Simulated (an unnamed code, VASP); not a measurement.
# Ta2Si in VASP and in the unnamed code

```xyz
3
Lattice="0.0000 2.8777 2.8777 2.8777 0.0000 2.8777 2.8777 2.8777 0.0000" Properties=species:S:1:pos:R:3 pbc="T T T"
Ta    1.4388    1.4388    1.4388
Ta    4.3165    4.3165    4.3165
Si    0.0000    0.0000    0.0000
```

Alike in both runs: task relaxation of cell and atoms; functional PBE; k mesh 6 × 6 × 6; occupations gaussian, width 0.1 eV; no spin polarisation.

|  | VASP | unnamed code |
| --- | --- | --- |
| version | VASP 6.6.1 | unnamed code |
| potentials or method | VASP PAW PBE potentials, release 64 (Ta_pv, Si), cutoff 600 eV | scalar-relativistic, plane waves, PAW |
| valence electrons in the cell | 26 | 30 |

```csv
,VASP,unnamed code,unnamed code less VASP
"gap on the k mesh at the Fermi level, each at its own relaxed structure (eV)",none,none,-
relaxed volume (Å³/atom),18.42,18.40,-0.020
relaxed cell length with the largest relative difference (Å),4.275,4.274,-0.0015
```

A gap of «none» marks a metal or a gap that the smearing closes. VASP's potentials hold 26 valence electrons a cell and the unnamed code's 30, so a difference there can come from the potentials and not from the codes.

Spin-orbit coupling is off throughout. Noted on VASP's run: the volume moved by over 15 %.

Cost of the runs:

- unnamed code: 4.8 s of wall time on 1 thread of an Arm Neoverse V1, started by `dft run input.yaml --threads 1 --pin off --max-ram 2560MiB --backend cpu --events-out ev --progress --plain --runs-dir out`.

Each time is that of a single run on a shared host, so it is rough. The unnamed code's time covers its whole relaxation, of 4 steps. The unnamed code was a development build.
